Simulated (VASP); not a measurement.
Write the native input for VASP 6.6.1 that does the following.

```yaml
Task: single point
Functional: LDA
Potentials_or_basis: VASP PAW LDA potentials, release 64 (Si)
Cutoff: 520 eV
k_mesh: 10 × 10 × 8
Occupations: gaussian, width 0.15 eV
Spin: no spin polarisation
Dipole_correction: no
Further_INCAR_settings: ALGO = Normal; EDIFF = 1e-06; NBANDS = 26
```

The structure of Si lies in POSCAR:

```
Si
1.0
    4.5521371177     -2.4347064048      0.0000000000
    4.5521371177      2.4347064048      0.0000000000
    0.0000000000      0.0000000000      5.3276483681
Si
8
Direct
    0.5000000000      0.5000000000      0.7652995482
    0.5000000000      0.5000000000      0.2242869282
    1.0000000000      0.0000000000      0.2757130718
    0.0000000000      1.0000000000      0.7347004518
    0.7262158274      0.7262158274      0.5140775056
    0.2262158274      0.2262158274     -0.0140775056
    0.2737841726      0.2737841726      0.5140775056
    0.7737841726      0.7737841726     -0.0140775056
```

This cell differs from its parent crystal: atoms displaced along a vibrational mode.

These files were run (other wordings do the same):

INCAR

```
PREC = Accurate
ENCUT = 520
EDIFF = 1E-6
ISMEAR = 0
SIGMA = 0.15
LREAL = F
LASPH = T
NELM = 60
ALGO = Normal
ISIF = 2
LWAVE = F
LCHARG = T
LELF = T
LVHAR = T
NBANDS = 26
```

KPOINTS

```
regular mesh
0
Gamma
  10 10 8
```

Potentials or basis: VASP PAW LDA potentials, release 64 (Si).

Run with:

```console
$ cat potpaw_LDA.64/Si/POTCAR > POTCAR
$ mpirun -np 1 vasp_std > vasp.out
```

It gave:

| Quantity | Value |
| --- | --- |
| Pressure | 0.5 GPa |
| Largest force | 0.459 eV/Å |
| Band gap on the k mesh | zero (bands 16 and 17 overlap by 3.19 eV) |

Caveat: the cell differs from its parent crystal (atoms displaced along a vibrational mode).

Wall time 6.1 min on 1 thread of Intel(R) Xeon(R) Platinum 8488C (Sapphire Rapids) (shared host), peak memory 0.41 GiB.
